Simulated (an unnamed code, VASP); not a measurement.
# One calculation of ScAl, two programs

```
Sc Al
1.0
     1.64536   -5.83915    0.00000
     1.64536    5.83915    0.00000
     0.00000    0.00000    4.33681
Sc Al
2 2
Direct
  0.83726 0.16274 0.25000
  0.16274 0.83726 0.75000
  0.56960 0.43040 0.25000
  0.43040 0.56960 0.75000
```

Change from the starting cell: strain +0.0600 x Voigt [0, 1, 0, 0, 0, 0], atoms carried along.

Alike in both runs: task single point; functional PBEsol; k mesh 16 × 16 × 12; occupations gaussian, width 0.15 eV; no spin polarisation.

|  | VASP | unnamed code |
| --- | --- | --- |
| version | VASP 6.6.1 | unnamed code |
| potentials or method | VASP PAW PBE potentials, release 64 (Sc_sv, Al) | scalar-relativistic, plane waves, PAW |
| plane-wave cutoff (eV) | 520 | 420 |
| valence electrons in the cell | 28 | 28 |

|  | VASP | unnamed code | unnamed code less VASP |
| --- | --- | --- | --- |
| gap on the k mesh at the Fermi level (eV) | none | none | - |
| pressure (GPa) | -4.0 | -4.1 | -0.11 |
| traceless stress, the component that is largest in VASP (GPa) | -4.23 | -4.23 | -0.003 |
| rms of the force components (eV/Å) | 0.061 | 0.059 | -0.0022 |

VASP's potentials were made for PBE, not for PBEsol. Atom by atom the forces differ by 0.002 eV/Å (rms over components). A gap of «none» marks a metal or a gap that the smearing closes. With one functional, cell and mesh, what is left measures potentials, basis and numerics.

Run times:

|  | VASP | unnamed code |
| --- | --- | --- |
| wall time | not given | 87 s |
| run on | 1 core | 1 thread |
| processor | Intel Xeon 6975P-C (Granite Rapids) | Intel Xeon at 2.5 GHz (Skylake/Cascade Lake) |
| launch command | `mpirun -np 1 vasp_std > vasp.out` | `dft run input.yaml --threads 1 --pin off --max-ram 2560MiB --backend cpu --events-out ev --progress --plain --runs-dir out` |

Each run was timed once on a host shared with other jobs, which can slow it. A time includes anything else that the run computed. The unnamed code was a development build. These times show the scale of the cost.
